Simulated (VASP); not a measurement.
# Cu (Cmcm) in VASP: a series of runs

The runs below take Cu through single point, with PBEsol.

All numbers are computed with VASP 6.6.1; they aren't measurements. Logs are shortened: lines on timing, memory, paths and dates and some standing lists are left out, and cuts for length are marked.

### 1 The cell of the first run

Symmetry: Cmcm, No. 63, orthorhombic system. The conventional cell has a = 2.317 Å, b = 7.862 Å, c = 2.450 Å, α = 90.00°, β = 90.00°, γ = 90.00°. Cu (site symmetry m2m) has 10 Cu at 2.32 to 2.49 Å within 3.1 Å.

### 2 Single point, PBEsol (11.16 Å³/atom)

INCAR

```
SYSTEM = Cu
PREC = Accurate
ENCUT = 520
EDIFF = 1E-6
ISMEAR = 0
SIGMA = 0.15
LREAL = .False.
LASPH = .True.
NELM = 100
ALGO = Fast
ISIF = 2
LWAVE = .False.
LCHARG = .True.
GGA = PS
LELF = .True.
LVHAR = .True.
NBANDS = 18
```

KPOINTS

```
regular mesh
0
Gamma
  22 22 20
  0 0 0
```

POSCAR

```
Cu
1.0
    1.1585234353     -3.9308507600      0.0000000000
    1.1585234353      3.9308507600      0.0000000000
    0.0000000000      0.0000000000      2.4497238287
Cu
2
Direct
    0.1338543804      0.8661456196      0.2500000000
    0.8661456196      0.1338543804      0.7500000000
```

Potentials or basis: VASP PAW PBE potentials, release 64 (Cu).

The run is started by

```sh
> cat potpaw_PBE.64/Cu/POTCAR > POTCAR
> mpirun -np 1 vasp_std > vasp.out
```

OUTCAR:

```text
SYSTEM = Cu
   PREC = Accurate
   ENCUT = 520
   EDIFF = 1E-6
   ISMEAR = 0
   LREAL = .False.
   LASPH = .True.
   NELM = 100
   ISIF = 2
   GGA = PS

 ion  position               nearest neighbor table
   1  0.134  0.866  0.250-   2 2.44   2 2.44   2 2.49   2 2.49   2 2.49   2 2.49
   2  0.866  0.134  0.750-   1 2.44   1 2.44   1 2.49   1 2.49   1 2.49   1 2.49

  LATTYP: Found a base centered orthorhombic cell.
 ALAT       =     2.3170468706
 B/A-ratio  =     3.3929833789
 C/A-ratio  =     1.0572612319

  Lattice vectors:

 A1 = (   1.1585234353,  -3.9308507600,   0.0000000000)
 A2 = (   1.1585234353,   3.9308507600,   0.0000000000)
 A3 = (   0.0000000000,   0.0000000000,   2.4497238287)

Analysis of symmetry for initial positions (statically):
=====================================================================
 Subroutine PRICEL returns:
 Original cell was already a primitive cell.

 Routine SETGRP: Setting up the symmetry group for a
 base centered orthorhombic supercell.

 Subroutine GETGRP returns: Found  8 space group operations
 (whereof  4 operations were pure point group operations)
 out of a pool of  8 trial point group operations.

The static configuration has the point symmetry C_2h.
 The point group associated with its full space group is D_2h.

Analysis of symmetry for dynamics (positions and initial velocities):
=====================================================================
 Subroutine PRICEL returns:
 Original cell was already a primitive cell.

 Routine SETGRP: Setting up the symmetry group for a
 base centered orthorhombic supercell.

 Subroutine GETGRP returns: Found  8 space group operations
 (whereof  4 operations were pure point group operations)
 out of a pool of  8 trial point group operations.

The dynamic configuration has the point symmetry C_2h.
 The point group associated with its full space group is D_2h.

 Subroutine INISYM returns: Found  8 space group operations
 (whereof  4 operations are pure point group operations),
 and found     1 'primitive' translations

----------------------------------------------------------------------------------------

                                     Primitive cell

  volume of cell :      22.3120

  direct lattice vectors                    reciprocal lattice vectors
[... 78 lines left out ...]
   PREC   = accura    normal or accurate (medium, high low for compatibility)
   ISTART =      0    job   : 0-new  1-cont  2-samecut
   ICHARG =      2    charge: 1-file 2-atom 10-const
   ISPIN  =      1    spin polarized calculation?
   LNONCOLLINEAR =      F non collinear calculations
   LSORBIT =      F    spin-orbit coupling
   LASPH  =      T    aspherical Exc in radial PAW
   ENCUT  =  520.0 eV  38.22 Ry    6.18 a.u.   7.62  7.62  4.55*2*pi/ulx,y,z
   NELM   =    100;   NELMIN=  2; NELMDL= -5     # of ELM steps
   EDIFF  = 0.1E-05   stopping-criterion for ELM
   LREAL  =      F    real-space projection
   EDIFFG = 0.1E-04   stopping-criterion for IOM
   NSW    =      0    number of steps for IOM
   IBRION =     -1    ionic relax: 0-MD 1-quasi-New 2-CG
   NFREE  =      0    steps in history (QN), initial steepest desc. (CG)
   ISIF   =      2    stress and relaxation
   ISYM   =      2    0-nonsym 1-usesym 2-fastsym
   POTIM  = 0.5000    time-step for ionic-motion
   TEBEG  =    0.0;   TEEND  =   0.0 temperature during run
   PSTRESS=    0.0 pullay stress
   NELECT =      22.0000    total number of electrons
   NUPDOWN=      -1.0000    fix difference up-down
   EMIN   =  10.00;   EMAX   =-10.00  energy-range for DOS
   EFERMI =   0.00;   METHOD = LEGACY
   ISMEAR =     0;   SIGMA  =   0.15  broadening in eV -4-tet -1-fermi 0-gaus
   EFERMI_NEDOS =   21; number of points for ismear=-14 and -15
   IALGO  =     68    algorithm
   IMIX   =      4    mixing-type and parameters
     AMIX     =   0.40;   BMIX     =  1.00
     AMIX_MAG =   1.60;   BMIX_MAG =  1.00
  volume/ion in A,a.u.               =      11.16        75.28
  Fermi-wavevector in a.u.,A,eV,Ry     =   1.629432  3.079180 36.124127  2.655048
  Thomas-Fermi vector in A             =   2.721899
   LORBIT       =      0    0 simple, 1 ext, 2 COOP (PROOUT), +10 PAW based schemes
   GGA     = PS    functional components
   LHFCALC =     F    Hartree Fock is set to
   AEXX    =    0.0000 exact exchange contribution
   IVDW    =     0    specifies the selected vdW correction
   LEPSILON=     F    determine dielectric tensor
   LRPA    =     F    only Hartree local field effects (RPA)
 non-spin polarized calculation
 RMM-DIIS sequential band-by-band and
 Gauss-broadening in eV      SIGMA  =   0.15
  energy-cutoff  :      520.00
  volume of cell :       22.31
 maximum number of plane-waves:       620
   NGX = 15   NGY = 15   NGZ =  9

 number of electron      21.9999992 magnetization

 Free energy of the ion-electron system (eV)
  ---------------------------------------------------
  ext. energy  EPLUGINS =         0.00000000
  ---------------------------------------------------
  free energy    TOTEN  =        -8.22919640 eV

  energy without entropy =       -8.22296452  energy(sigma->0) =       -8.22608046

 E-fermi :   8.0931     XC(G=0): -13.2104

 val. band max:        8.0875933805   @ k =   0.3636   0.2273   0.0000
 cond. band min:       8.0982494334   @ k =   0.4545   0.3636   0.3500
 fundamental gap:      0.0106560529
 Fermi energy:         8.0931172186

 k-point     1 :       0.0000    0.0000    0.0000
  band No.  band energies     occupation
      1      -1.7054      2.00000
      2       2.7259      2.00000
      3       3.4722      2.00000
      4       3.9891      2.00000
      5       4.8497      2.00000
      6       5.1955      2.00000
[... 481 lines left out ...]
      5       4.9818      2.00000
      6       5.1350      2.00000
[... 10 lines left out ...]
     17      29.4938      0.00000
     18      30.5328      0.00000

 [... further k-points ...]
[... 5 lines left out ...]
  --------------------------------------------------------------------------------------
  -------------------------------------------------------------------------------------
  Total        3.0287443      1.2681182      1.0725009      0.0000000      0.0000000      0.0000000
  in kB      217.4876965     91.0608718     77.0140139      0.0000000      0.0000000      0.0000000
  external PRESSURE =     128.5208607 kB  Pullay stress =       0.0000000 kB

 VOLUME and BASIS-vectors are now :
 -----------------------------------------------------------------------------
  energy-cutoff  :      520.00
  volume of cell :       22.31
      direct lattice vectors                 reciprocal lattice vectors
     1.158523435 -3.930850760  0.000000000     0.431583846 -0.127198927  0.000000000
     1.158523435  3.930850760  0.000000000     0.431583846  0.127198927  0.000000000
     0.000000000  0.000000000  2.449723829     0.000000000  0.000000000  0.408209280

 POSITION                                       TOTAL-FORCE (eV/Angst)
 -----------------------------------------------------------------------------------
      1.15852      2.87853      0.61243         0.000000      0.214584     -0.000000
      1.15852     -2.87853      1.83729         0.000000     -0.214584      0.000000
 -----------------------------------------------------------------------------------
    total drift:                                0.000000     -0.000000      0.000000

  FREE ENERGIE OF THE ION-ELECTRON SYSTEM (eV)
  ---------------------------------------------------
  free  energy   TOTEN  =        -8.2291964003 eV

  energy  without entropy=       -8.2229645240  energy(sigma->0) =       -8.22608046
```

It took 5.3 min on 1 thread of Intel Xeon 6975P-C (Granite Rapids), shared host; peak memory 0.55 GiB.

Results:

* Free energy: -8.2292 eV
* Pressure: 12.9 GPa
* Largest force: 0.215 eV/Å
* Band gap on the k mesh: zero (bands 11 and 12 overlap by 5.95 eV)

Forces in eV/Å, atoms in the order of the input:
```
Cu   0.000  0.215  0.000
Cu   0.000 -0.215  0.000
```

Stress tensor (GPa, compression positive):
```
21.75  0.00  0.00
 0.00  9.11  0.00
 0.00  0.00  7.70
```

Levels at points of the mesh, in eV from the Fermi level:
| k point | band 9 | band 10 | band 11 | band 12 | band 13 | band 14 |
| --- | --- | --- | --- | --- | --- | --- |
| (0.00, 0.00, 0.00) | -1.83 | -1.68 | -1.48 | -0.42 | 4.94 | 14.69 |
| (0.50, 0.00, 0.00) | -2.26 | -1.72 | -0.27 | 1.72 | 2.96 | 7.60 |
| (0.50, 0.50, 0.00) | -2.39 | -1.92 | -1.59 | -1.52 | 13.72 | 15.51 |
| (0.00, 0.00, 0.50) | -1.70 | -1.70 | -0.08 | -0.08 | 8.19 | 8.19 |
| (0.50, 0.00, 0.50) | -1.20 | -1.20 | 4.00 | 4.00 | 7.98 | 7.98 |
| (0.50, 0.50, 0.50) | -1.65 | -1.65 | -1.30 | -1.30 | 3.79 | 3.79 |

Caveat: the stress differs along the axes, from 8 to 22 GPa; the PAW data sets were made with another functional, which shifts forces and pressure a little.

### 3 Single point, PBEsol (11.87 Å³/atom)

This run uses another cell than the first one, of 11.87 Å³/atom.

INCAR

```
PREC = Accurate ; ENCUT = 520
EDIFF = 1E-6 ; ISMEAR = 0
SIGMA = 0.15 ; LREAL = F
LASPH = T ; NELM = 80
ALGO = Fast ; ISIF = 2
LWAVE = F ; LCHARG = T
GGA = PS ; LELF = T
LVHAR = T ; NBANDS = 18
```

KPOINTS

```
regular mesh
0
Gamma
  22 22 20
```

POSCAR

```
Cu
1.0
    1.2814050348     -3.8550235308      0.0000000000
    1.2814050348      3.8550235308      0.0000000000
    0.0000000000      0.0000000000      2.4024679593
Cu
2
Direct
    0.1338543804      0.8661456196      0.2500000000
    0.8661456196      0.1338543804      0.7500000000
```

Potentials or basis: VASP PAW PBE potentials, release 64 (Cu).

The run is started by

```sh
> cat potpaw_PBE.64/Cu/POTCAR > POTCAR
> mpirun -np 1 vasp_std > vasp.out
```

It took 5.7 min on 1 thread of Intel Xeon 6975P-C (Granite Rapids), shared host; peak memory 0.58 GiB.

It converged, with:

```yaml
Free_energy: -8.2248 eV
Pressure: 3.2 GPa
Largest_force: 0.290 eV/Å
Band_gap_on_the_k_mesh: zero (bands 11 and 12 overlap by 5.39 eV)
```

Forces on the atoms (eV/Å):
```
Cu   0.000 -0.290  0.000
Cu   0.000  0.290  0.000
```

Stress tensor (GPa, compression positive):
```
-9.49  0.00  0.00
 0.00  7.92  0.00
 0.00  0.00 11.28
```

Levels at points of the mesh, in eV from the Fermi level:
| k point | band 7 | band 8 | band 9 | band 10 | band 11 | band 12 | band 13 | band 14 | band 15 | band 16 |
| --- | --- | --- | --- | --- | --- | --- | --- | --- | --- | --- |
| (0.00, 0.00, 0.00) | -2.60 | -2.26 | -1.93 | -1.77 | -1.42 | 0.34 | 5.48 | 16.05 | 16.16 | 16.94 |
| (0.50, 0.00, 0.00) | -2.58 | -2.57 | -2.05 | -1.61 | -0.87 | 0.65 | 2.09 | 6.54 | 13.16 | 15.94 |
| (0.50, 0.50, 0.00) | -2.39 | -2.37 | -2.22 | -2.05 | -1.65 | -1.57 | 12.93 | 14.86 | 16.35 | 18.53 |
| (0.00, 0.00, 0.50) | -3.02 | -3.02 | -1.80 | -1.80 | 0.24 | 0.24 | 9.07 | 9.07 | 10.36 | 10.36 |
| (0.50, 0.00, 0.50) | -1.85 | -1.85 | -1.39 | -1.39 | 3.41 | 3.41 | 7.40 | 7.40 | 9.58 | 9.58 |
| (0.50, 0.50, 0.50) | -2.17 | -2.17 | -1.51 | -1.51 | -0.68 | -0.68 | 4.29 | 4.29 | 19.50 | 19.50 |

Caveat: the stress differs along the axes, from -9 to 11 GPa; the PAW data sets were made with another functional, which shifts forces and pressure a little.

(Continued in part 2 of 2.)
